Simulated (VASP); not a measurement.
Input of a VASP 6.6.1 run:

POSCAR

```
BeCr3
1.0
    3.4866509085      0.0000000000      0.0000000000
    0.0000000000      3.4866509085      0.0000000000
    0.0000000000      0.0000000000      3.4866509085
Be Cr
1 3
Direct
    0.0000000000      0.0000000000      0.0000000000
    0.0000000000      0.5000000000      0.5000000000
    0.5000000000      0.0000000000      0.5000000000
    0.5000000000      0.5000000000      0.0000000000
```

The input INCAR.step1:

```
SYSTEM = BeCr3
  PREC = Accurate
  ENCUT = 520
  ISMEAR = 0
  SIGMA = 0.1
  LREAL = .False.
  LASPH = .True.
  NELM = 100
  NBANDS = 27
  GGA = PE
  ALGO = Normal
  EDIFF = 1E-4
  LWAVE = .True.
  LCHARG = .False.
```

Contents of INCAR.step2:

```
SYSTEM = BeCr3
  PREC = Accurate
  ENCUT = 520
  EDIFF = 1E-7
  ISMEAR = 0
  SIGMA = 0.1
  LREAL = .False.
  LASPH = .True.
  NELM = 100
  ALGO = Normal
  ISIF = 2
  LWAVE = .False.
  LCHARG = .False.
  METAGGA = R2SCAN
  LMIXTAU = .True.
  NBANDS = 27
  ISTART = 1
```

KPOINTS

```
regular mesh
0
Gamma
  6 6 6
  0 0 0
```

Potentials or basis: VASP PAW PBE potentials, release 64 (Be, Cr_pv).

Launch:

```sh
$ cat potpaw_PBE.64/Be/POTCAR potpaw_PBE.64/Cr_pv/POTCAR > POTCAR
$ cp INCAR.step1 INCAR
$ mpirun -np 1 vasp_std > vasp.out
$ cp INCAR.step2 INCAR
$ mpirun -np 1 vasp_std > vasp.out
```

**Question.** What does it give for the pressure?

**Answer.** 0.6 GPa.

**Question.** What does it give for the band gap on the k mesh?

**Answer.** Zero (bands 19 and 20 overlap by 1.13 eV).

Caveat: the PAW data sets were made with another functional, which shifts forces and pressure a little; the run has no spin polarisation. Spin polarisation is off, so any magnetic state and its effect on volume and gap are missing.

The r2SCAN single point behind this (4 atoms in its input) needed 50 s of wall time on one MPI rank of Intel Xeon 6975P-C (Granite Rapids). The host was shared with other jobs, which can slow a run.
